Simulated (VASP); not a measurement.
# BAs in VASP: settings compared

Aim: see how the results for BAs move with the level of theory and the settings. Levels: PBE, r2SCAN, HSE06. Tasks: single point.

Everything below comes from runs of VASP 6.6.1. Logs are shortened: lines on timing, memory, paths and dates and some standing lists are left out, and cuts for length are marked.

**1. The cell of the first run**

The structure is trigonal, space group R3m (No. 160). The conventional cell has a = 3.383 Å, b = 3.383 Å, c = 8.203 Å, α = 90.00°, β = 90.00°, γ = 120.00°. B (site symmetry 3m) has 4 As at 2.06 to 2.07 Å within 2.7 Å. Within 2.7 Å of As (site symmetry 3m) lie 4 B at 2.06 to 2.07 Å.

**2. Single point, PBE (strain along [111] -1.0%)**

Contents of INCAR:

```
SYSTEM = BAs
PREC = Accurate ; ENCUT = 520
EDIFF = 1E-6 ; ISMEAR = -1
SIGMA = 0.02 ; LREAL = .FALSE.
LASPH = .TRUE. ; NELM = 100
ALGO = Normal ; ISIF = 2
LWAVE = .FALSE. ; LCHARG = .FALSE.
GGA = PE ; NBANDS = 11
```

Contents of KPOINTS:

```
Automatic mesh
0
G
  10 10 10
  0 0 0
```

Contents of POSCAR:

```
BAs
1.0
   -0.0159457840      2.3759218234      2.3759218234
    2.3759218234     -0.0159457840      2.3759218234
    2.3759218234      2.3759218234     -0.0159457840
B As
1 1
Direct
   -0.0002922511     -0.0002922511     -0.0002922511
    0.2502922511      0.2502922511      0.2502922511
```

Potentials or basis: VASP PAW PBE potentials, release 64 (B, As).

Launch:

```
> cat potpaw_PBE.64/B/POTCAR potpaw_PBE.64/As/POTCAR > POTCAR
> mpirun -np 1 vasp_std > vasp.out
```

OUTCAR:

```text
SYSTEM = BAs
   PREC = Accurate
   ENCUT = 520
   EDIFF = 1E-6
   ISMEAR = -1
   LREAL = .FALSE.
   LASPH = .TRUE.
   NELM = 100
   ISIF = 2
   GGA = PE

 ion  position               nearest neighbor table
   1  1.000  1.000  1.000-   2 2.06   2 2.07   2 2.07   2 2.07
   2  0.250  0.250  0.250-   1 2.06   1 2.07   1 2.07   1 2.07

  LATTYP: Found a trigonal (rhomboedric) cell.
 ALAT       =     3.3600987024
 COS(alpha) =     0.4932774813

  Lattice vectors:

 A1 = (  -0.0159457840,   2.3759218234,   2.3759218234)
 A2 = (   2.3759218234,  -0.0159457840,   2.3759218234)
 A3 = (   2.3759218234,   2.3759218234,  -0.0159457840)

Analysis of symmetry for initial positions (statically):
=====================================================================
 Subroutine PRICEL returns:
 Original cell was already a primitive cell.

 Routine SETGRP: Setting up the symmetry group for a
 trigonal (rhombohedral) supercell.

 Subroutine GETGRP returns: Found  6 space group operations
 (whereof  6 operations were pure point group operations)
 out of a pool of 12 trial point group operations.

The static configuration has the point symmetry C_3v.

Analysis of symmetry for dynamics (positions and initial velocities):
=====================================================================
 Subroutine PRICEL returns:
 Original cell was already a primitive cell.

 Routine SETGRP: Setting up the symmetry group for a
 trigonal (rhombohedral) supercell.

 Subroutine GETGRP returns: Found  6 space group operations
 (whereof  6 operations were pure point group operations)
 out of a pool of 12 trial point group operations.

The dynamic configuration has the point symmetry C_3v.

 Subroutine INISYM returns: Found  6 space group operations
 (whereof  6 operations are pure point group operations),
 and found     1 'primitive' translations

----------------------------------------------------------------------------------------

                                     Primitive cell

  volume of cell :      27.0942

  direct lattice vectors                    reciprocal lattice vectors
    -0.015945784  2.375921823  2.375921823    -0.208337826  0.209745514  0.209745514
     2.375921823 -0.015945784  2.375921823     0.209745514 -0.208337826  0.209745514
     2.375921823  2.375921823 -0.015945784     0.209745514  0.209745514 -0.208337826

  length of vectors
     3.360098702  3.360098702  3.360098702     0.362478981  0.362478981  0.362478981

  position of ions in fractional coordinates (direct lattice)
     0.999707749  0.999707749  0.999707749
     0.250292251  0.250292251  0.250292251

  ion indices of the primitive-cell ions
   primitive index   ion index
                 1           1
                 2           2

----------------------------------------------------------------------------------------

 KPOINTS: Automatic mesh

Automatic generation of k-mesh.
 Grid dimensions read from file:
 generate k-points for:   10   10   10

 Generating k-lattice:

  Cartesian coordinates                     Fractional coordinates (reciprocal lattice)
    -0.020833783  0.020974551  0.020974551     0.100000000  0.000000000  0.000000000
     0.020974551 -0.020833783  0.020974551     0.000000000  0.100000000  0.000000000
     0.020974551  0.020974551 -0.020833783     0.000000000  0.000000000  0.100000000

  Length of vectors
     0.036247898  0.036247898  0.036247898

  Shift w.r.t. Gamma in fractional coordinates (k-lattice)
     0.000000000  0.000000000  0.000000000

 Subroutine IBZKPT returns following result:
 ===========================================

 Found    116 irreducible k-points:

 Following reciprocal coordinates:
            Coordinates               Weight
  0.000000  0.000000  0.000000      1.000000
  0.100000  0.000000  0.000000      6.000000
  0.200000  0.000000  0.000000      6.000000
  0.300000  0.000000  0.000000      6.000000
  0.400000  0.000000  0.000000      6.000000
  0.500000  0.000000  0.000000      3.000000
[... 16 lines left out ...]
  0.300000  0.300000  0.000000      6.000000
  0.400000  0.300000  0.000000     12.000000
 [... further k-points ...]
   k-points           NKPTS =    116   k-points in BZ     NKDIM =    116   number of bands    NBANDS=     11
   number of dos      NEDOS =    301   number of ions     NIONS =      2
   total plane-waves  NPLWV =  21952
   dimension x,y,z NGX =    28 NGY =   28 NGZ =   28
   dimension x,y,z NGXF=    56 NGYF=   56 NGZF=   56
   ions per type =               1   1
   NGX,Y,Z   is equivalent  to a cutoff of  13.85, 13.85, 13.85 a.u.
   NGXF,Y,Z  is equivalent  to a cutoff of  27.71, 27.71, 27.71 a.u.
 SYSTEM =  BAs
   PREC   = accura    normal or accurate (medium, high low for compatibility)
   ISTART =      0    job   : 0-new  1-cont  2-samecut
   ICHARG =      2    charge: 1-file 2-atom 10-const
   ISPIN  =      1    spin polarized calculation?
   LNONCOLLINEAR =      F non collinear calculations
   LSORBIT =      F    spin-orbit coupling
   LASPH  =      T    aspherical Exc in radial PAW
   ENCUT  =  520.0 eV  38.22 Ry    6.18 a.u.   6.25  6.25  6.25*2*pi/ulx,y,z
   NELM   =    100;   NELMIN=  2; NELMDL= -5     # of ELM steps
   EDIFF  = 0.1E-05   stopping-criterion for ELM
   LREAL  =      F    real-space projection
   EDIFFG = 0.1E-04   stopping-criterion for IOM
   NSW    =      0    number of steps for IOM
   IBRION =     -1    ionic relax: 0-MD 1-quasi-New 2-CG
   NFREE  =      0    steps in history (QN), initial steepest desc. (CG)
   ISIF   =      2    stress and relaxation
   ISYM   =      2    0-nonsym 1-usesym 2-fastsym
   POTIM  = 0.5000    time-step for ionic-motion
   TEBEG  =    0.0;   TEEND  =   0.0 temperature during run
   PSTRESS=    0.0 pullay stress
   NELECT =       8.0000    total number of electrons
   NUPDOWN=      -1.0000    fix difference up-down
   EMIN   =  10.00;   EMAX   =-10.00  energy-range for DOS
   EFERMI =   0.00;   METHOD = LEGACY
   ISMEAR =    -1;   SIGMA  =   0.02  broadening in eV -4-tet -1-fermi 0-gaus
   EFERMI_NEDOS =   21; number of points for ismear=-14 and -15
   IALGO  =     38    algorithm
   IMIX   =      4    mixing-type and parameters
     AMIX     =   0.40;   BMIX     =  1.00
     AMIX_MAG =   1.60;   BMIX_MAG =  1.00
  volume/ion in A,a.u.               =      13.55        91.42
  Fermi-wavevector in a.u.,A,eV,Ry     =   1.090133  2.060052 16.169013  1.188389
  Thomas-Fermi vector in A             =   2.226351
   LORBIT       =      0    0 simple, 1 ext, 2 COOP (PROOUT), +10 PAW based schemes
   GGA     = PE    functional components
   LHFCALC =     F    Hartree Fock is set to
   AEXX    =    0.0000 exact exchange contribution
   IVDW    =     0    specifies the selected vdW correction
   LEPSILON=     F    determine dielectric tensor
   LRPA    =     F    only Hartree local field effects (RPA)
 non-spin polarized calculation
  energy-cutoff  :      520.00
  volume of cell :       27.09
 maximum number of plane-waves:       745
 NGX is ok and might be reduce to    28
   NGX = 13   NGY = 13   NGZ = 13

 number of electron       8.0000000 magnetization

 Free energy of the ion-electron system (eV)
  ---------------------------------------------------
  ext. energy  EPLUGINS =         0.00000000
  ---------------------------------------------------
  free energy    TOTEN  =       -11.40081656 eV

  energy without entropy =      -11.40081656  energy(sigma->0) =      -11.40081656

 E-fermi :   6.6542     XC(G=0): -10.6096

 val. band max:        6.2415867132   @ k =   0.0000   0.0000   0.0000
 cond. band min:       7.3562292157   @ k =   0.4000   0.4000  -0.0000
 fundamental gap:      1.1146425025
 Fermi energy:         6.6541801462

 k-point     1 :       0.0000    0.0000    0.0000
  band No.  band energies     occupation
      1      -9.2640      2.00000
      2       6.1651      2.00000
      3       6.1651      2.00000
      4       6.2416      2.00000
      5       9.4228      0.00000
      6       9.4228      0.00000
      7       9.5639      0.00000
      8      10.9681      0.00000
      9      15.8043      0.00000
     10      19.1656      0.00000
     11      19.1656      0.00000

 k-point     2 :       0.1000    0.0000    0.0000
  band No.  band energies     occupation
      1      -9.0998      2.00000
      2       4.7637      2.00000
      3       5.8668      2.00000
      4       5.9310      2.00000
      5       9.6310      0.00000
      6       9.8210      0.00000
      7       9.9647      0.00000
      8      11.7963      0.00000
      9      16.4435      0.00000
     10      18.0723      0.00000
     11      18.1338      0.00000

 k-point     3 :       0.2000    0.0000    0.0000
  band No.  band energies     occupation
      1      -8.6157      2.00000
      2       2.3891      2.00000
      3       5.2990      2.00000
      4       5.3528      2.00000
      5       9.4596      0.00000
      6      10.5451      0.00000
      7      10.6621      0.00000
      8      13.4089      0.00000
      9      17.3233      0.00000
     10      17.3950      0.00000
     11      17.5061      0.00000

 k-point     4 :       0.3000    0.0000    0.0000
  band No.  band energies     occupation
      1      -7.8481      2.00000
      2       0.0934      2.00000
      3       4.7977      2.00000
      4       4.8395      2.00000
      5       9.1992      0.00000
      6      10.9600      0.00000
      7      11.0538      0.00000
      8      14.6674      0.00000
      9      17.5672      0.00000
     10      17.7369      0.00000
     11      17.9487      0.00000
[... 239 lines left out ...]
 k-point    22 :      -0.2000    0.2000    0.0000
  band No.  band energies     occupation
      1      -7.5888      2.00000
      2       0.7043      2.00000
      3       2.0764      2.00000
      4       4.9161      2.00000
      5      10.1917      0.00000
      6      11.3585      0.00000
      7      12.2552      0.00000
      8      13.2721      0.00000
      9      16.1491      0.00000
     10      18.7995      0.00000
     11      20.3614      0.00000

 k-point    23 :       0.3000    0.3000    0.0000
  band No.  band energies     occupation
      1      -7.3368      2.00000
      2       0.9704      2.00000
      3       2.9333      2.00000
      4       3.0307      2.00000
      5       7.5815      0.00000
      6       9.8532      0.00000
      7      14.6763      0.00000
      8      14.6800      0.00000
      9      17.2459      0.00000
     10      21.3195      0.00000
     11      21.3241      0.00000

 k-point    24 :       0.4000    0.3000    0.0000
  band No.  band energies     occupation
      1      -6.6053      2.00000
      2      -0.2909      2.00000
      3       2.1596      2.00000
      4       2.7328      2.00000
      5       7.9064      0.00000
      6       9.5548      0.00000
      7      15.0609      0.00000
      8      15.3071      0.00000
      9      18.2975      0.00000
     10      22.0547      0.00000
     11      22.1400      0.00000

 [... further k-points ...]

------------------------ aborting loop because EDIFF is reached ----------------------------------------

  FORCE on cell =-STRESS in cart. coord.  units (eV):
  Direction    XX          YY          ZZ          XY          YZ          ZX
  --------------------------------------------------------------------------------------
  -------------------------------------------------------------------------------------
  Total        0.7263882      0.7263882      0.7263882      0.1762106      0.1762106      0.1762106
  in kB       42.9539169     42.9539169     42.9539169     10.4199564     10.4199564     10.4199564
  external PRESSURE =      42.9539169 kB  Pullay stress =       0.0000000 kB

 VOLUME and BASIS-vectors are now :
 -----------------------------------------------------------------------------
  energy-cutoff  :      520.00
  volume of cell :       27.09
      direct lattice vectors                 reciprocal lattice vectors
    -0.015945784  2.375921823  2.375921823    -0.208337826  0.209745514  0.209745514
     2.375921823 -0.015945784  2.375921823     0.209745514 -0.208337826  0.209745514
     2.375921823  2.375921823 -0.015945784     0.209745514  0.209745514 -0.208337826

 POSITION                                       TOTAL-FORCE (eV/Angst)
 -----------------------------------------------------------------------------------
      4.73451      4.73451      4.73451        -0.007051     -0.007051     -0.007051
      1.18536      1.18536      1.18536         0.007051      0.007051      0.007051
 -----------------------------------------------------------------------------------
    total drift:                                0.000061      0.000061      0.000061

  FREE ENERGIE OF THE ION-ELECTRON SYSTEM (eV)
  ---------------------------------------------------
  free  energy   TOTEN  =       -11.4008165599 eV

  energy  without entropy=      -11.4008165598  energy(sigma->0) =      -11.40081656
```

Run time: 38 s. Hardware: 1 thread of Intel Xeon Platinum 8488C (Sapphire Rapids), shared host; peak memory 0.18 GiB.

What came out:

| Property | Result |
| --- | --- |
| Free energy | -11.4008 eV |
| Pressure | 4.3 GPa |
| Largest force | 0.012 eV/Å |
| Band gap on the k mesh | 1.11 eV (least direct gap 3.18 eV) |

Forces in eV/Å, atoms in the order of the input:
```
B   -0.007 -0.007 -0.007
As   0.007  0.007  0.007
```

Stress tensor (GPa, compression positive):
```
4.30 1.04 1.04
1.04 4.30 1.04
1.04 1.04 4.30
```

Caveat: the cell differs from its parent crystal (strain along [111] -1.0%); the cell stands under pressure. A k mesh can miss the band edges.

**3. Single point, r2SCAN (epitaxial xy strain -0.5%)**

Contents of POSCAR:

```
BAs
1.0
    0.0000000000      2.3799082694      2.3978472764
    2.3799082694      0.0000000000      2.3978472764
    2.3799082694      2.3799082694      0.0000000000
B As
1 1
Direct
    0.0000000000      0.0000000000      0.0000000000
    0.2500000000      0.2500000000      0.2500000000
```

Contents of INCAR.step1:

```
PREC     = Accurate       # precision mode
ENCUT    = 520            # plane-wave cutoff, eV
ISMEAR   = 0              # smearing method
SIGMA    = 0.01           # smearing width, eV
LREAL    = False          # projectors in reciprocal space
LASPH    = True           # aspherical terms in the spheres
NELM     = 100            # most SCF steps
NBANDS   = 11             # bands
GGA      = PE             # functional
ALGO     = Normal         # electronic algorithm
EDIFF    = 1E-4           # SCF threshold, eV
LWAVE    = True           # write WAVECAR
LCHARG   = False          # write CHGCAR
```

Contents of INCAR.step2:

```
PREC     = Accurate       # precision mode
ENCUT    = 520            # plane-wave cutoff, eV
EDIFF    = 1E-7           # SCF threshold, eV
ISMEAR   = 0              # smearing method
SIGMA    = 0.01           # smearing width, eV
LREAL    = False          # projectors in reciprocal space
LASPH    = True           # aspherical terms in the spheres
NELM     = 100            # most SCF steps
ALGO     = Normal         # electronic algorithm
ISIF     = 2              # what is computed and relaxed
LWAVE    = False          # write WAVECAR
LCHARG   = True           # write CHGCAR
METAGGA  = R2SCAN         # meta-GGA
LMIXTAU  = True         
LELF     = True           # ELF
LVHAR    = True         
NBANDS   = 11             # bands
ISTART   = 1
```

Contents of KPOINTS:

```
Automatic mesh
0
Gamma
  10 10 10
```

Potentials or basis: VASP PAW PBE potentials, release 64 (B, As).

Launch:

```
> cat potpaw_PBE.64/B/POTCAR potpaw_PBE.64/As/POTCAR > POTCAR
> cp INCAR.step1 INCAR
> mpirun -np 1 vasp_std > vasp.out
> cp INCAR.step2 INCAR
> mpirun -np 1 vasp_std > vasp.out
```

Run time: 2.3 min. Hardware: 1 thread of Intel Xeon Platinum 8488C (Sapphire Rapids), shared host; peak memory 0.18 GiB.

It converged, with:

* Free energy: -22.2543 eV
* Pressure: 1.3 GPa
* Band gap on the k mesh: 1.31 eV (least direct gap 3.41 eV)

Stress tensor (GPa, compression positive):
```
1.92 0.00 0.00
0.00 1.92 0.00
0.00 0.00 0.22
```

Levels at points of the mesh, in eV from the valence-band top:
```
           k point  band 1  band 2  band 3  band 4  band 5  band 6  band 7  band 8
(0.00, 0.00, 0.00)  -16.22   -0.08    0.00    0.00    3.41    3.41    3.46    5.17
(0.50, 0.00, 0.00)  -13.18   -9.29   -2.02   -1.92    2.96    5.01    5.07    9.56
(0.50, 0.50, 0.00)  -11.78   -9.15   -4.30   -4.30    1.64    1.73   12.16   12.16
(0.50, 0.00, 0.50)  -11.72   -9.09   -4.38   -4.37    1.55    1.63   12.11   12.22
```

Caveat: the cell differs from its parent crystal (epitaxial xy strain -0.5%); the PAW data sets were made with another functional, which shifts forces and pressure a little. A k mesh can miss the band edges.

(Continued in part 2 of 2.)
